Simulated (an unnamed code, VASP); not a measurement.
# One calculation of Tl2Sn2H5, two programs

```
Tl Sn H
1.0
     4.18342    0.00000    0.00000
     0.00000    4.18342    0.00000
     0.00000    0.00000    8.34676
Tl Sn H
2 2 5
Direct
  0.00000 0.00000 0.00000
  0.00000 0.00000 0.50000
  0.50000 0.50000 0.25663
  0.50000 0.50000 0.74337
  0.50000 0.00000 0.22090
  0.50000 0.00000 0.77910
  0.50000 0.50000 0.50000
  0.00000 0.50000 0.22090
  0.00000 0.50000 0.77910
```

Change from the starting cell: species swapped into the K2Bi2O5 type (P4/mmm, No. 123).

Alike in both runs: task single point; functional PBE; k mesh 4 × 4 × 2; occupations gaussian, width 0.1 eV; no spin polarisation.

|  | VASP | unnamed code |
| --- | --- | --- |
| version | VASP 6.6.1 | unnamed code |
| potentials or method | VASP PAW PBE potentials, release 64 (Tl_d, Sn_d, H) | scalar-relativistic, plane waves, PAW |
| plane-wave cutoff (eV) | 520 | 420 |
| valence electrons in the cell | 59 | 59 |

The unnamed code gave:

```
gap on the k mesh at the Fermi level (eV)                     : none
pressure (GPa)                                                : 1.9
traceless stress, the component that is largest in VASP (GPa) : -0.76
rms of the force components (eV/Å)                            : 0.227
```

Problem. What did VASP give for the same quantities?

Solution. gap on the k mesh at the Fermi level (eV): none; pressure (GPa): 1.8; traceless stress, the component that is largest in VASP (GPa): -0.76; rms of the force components (eV/Å): 0.227.

Atom by atom the forces differ by 0.000 eV/Å (rms over components). A gap of «none» marks a metal or a gap that the smearing closes. With one functional, cell and mesh, what is left measures potentials, basis and numerics.

The k mesh is coarse, so the values compare programs but aren't converged. Spin-orbit coupling is off throughout.

Cost of the runs:

- unnamed code: 5.6 s of wall time on 1 thread of an Arm Neoverse V1, started by `dft run input.yaml --threads 1 --pin off --max-ram 2560MiB --backend cpu --events-out ev --progress --plain --runs-dir out`.

Each time is that of a single run on a shared host, so it is rough. A run may also have computed things that aren't shown. The unnamed code was a development build. These times show the scale of the cost.
